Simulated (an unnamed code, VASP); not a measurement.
# One calculation of Al3S4I, two programs

INCAR

```
SYSTEM = Al3S4I
PREC = Accurate
ENCUT = 520
EDIFF = 1E-6
ISMEAR = 0
SIGMA = 0.1
LREAL = .FALSE.
LASPH = .TRUE.
NELM = 80
ALGO = Normal
ISIF = 2
LWAVE = .FALSE.
LCHARG = .FALSE.
GGA = PE
NBANDS = 30
```

Contents of KPOINTS:

```
Automatic mesh
0
G
  4 2 2
  0 0 0
```

POSCAR

```
Al3S4I
1.0
   -3.7123174899     -0.0357224981      0.0034285379
    1.6360096363      7.5651930475     -0.0228253876
   -0.0038263416     -0.3962984409     -9.2126659013
Al S I
3 4 1
Direct
    0.0264694744      0.4223310214      0.8315933143
    0.6182401561      0.6215063402      0.5037047487
    0.0264625444      0.4224409018      0.1635479887
    0.9325664496      0.2144671579      0.9907320682
    0.5215673938      0.4116151033      0.6859675401
    0.1924721358      0.7827746057      0.5084486482
    0.5209851253      0.4104116817      0.3085290249
    0.1612367205      0.7144542179      0.0074766670
```

Input for the unnamed code:

```yaml
crystal:
  lattice:
    - [-3.7123174899, -0.0357224981, 0.0034285379]
    - [1.6360096363, 7.5651930475, -0.0228253876]
    - [-0.0038263416, -0.3962984409, -9.2126659013]
  atoms:
    - { symbol: Al, position: [0.0264694744, 0.4223310214, 0.8315933143] }
    - { symbol: Al, position: [0.6182401561, 0.6215063402, 0.5037047487] }
    - { symbol: Al, position: [0.0264625444, 0.4224409018, 0.1635479887] }
    - { symbol: S, position: [0.9325664496, 0.2144671579, 0.9907320682] }
    - { symbol: S, position: [0.5215673938, 0.4116151033, 0.6859675401] }
    - { symbol: S, position: [0.1924721358, 0.7827746057, 0.5084486482] }
    - { symbol: S, position: [0.5209851253, 0.4104116817, 0.3085290249] }
    - { symbol: I, position: [0.1612367205, 0.7144542179, 0.007476667] }
basis:
  ecutwfc: 420
kpoints:
  mp_grid: { grid: [4, 2, 2] }
hamiltonian:
  xc: pbe
scf:
  occupations: { method: gaussian, width: 0.1 }
  lower_state_search: "off"
output:
  forces: true
  stress: true
  eigenvalues: true
```

Alike in both runs: task single point; functional PBE; k mesh 4 × 2 × 2; occupations gaussian, width 0.1 eV; no spin polarisation.

```csv
,VASP,unnamed code
version,VASP 6.6.1,unnamed code
potentials or method,"VASP PAW PBE potentials, release 64 (Al, S, I)","scalar-relativistic, plane waves, PAW"
plane-wave cutoff (eV),520,420
valence electrons in the cell,40,50
```

```csv
,VASP,unnamed code,unnamed code less VASP
gap on the k mesh at the Fermi level (eV),2.37,2.36,-0.009
least direct gap on the mesh (eV),2.45,2.44,-0.008
pressure (GPa),0.0,0.0,+0.08
"traceless stress, the component that is largest in VASP (GPa)",0.13,0.15,+0.025
rms of the force components (eV/Å),0.012,0.007,-0.0051
```

Atom by atom the forces differ by 0.008 eV/Å (rms over components). VASP's potentials hold 40 valence electrons a cell and the unnamed code's 50, so a difference there can come from the potentials and not from the codes.

The k mesh is coarse, so the values compare programs but aren't converged. Neither program's run includes spin-orbit coupling.

Run times:

- unnamed code: 2.1 s of wall time on 1 thread of an AMD EPYC 9R45 (Zen 5), started by `dft run input.yaml --threads 1 --pin off --max-ram 2560MiB --backend cpu --events-out ev --progress --plain --runs-dir out`.

Each time is that of a single run on a host shared with other jobs, which can slow it. A run may also have computed things that aren't shown. The unnamed code was a development build.
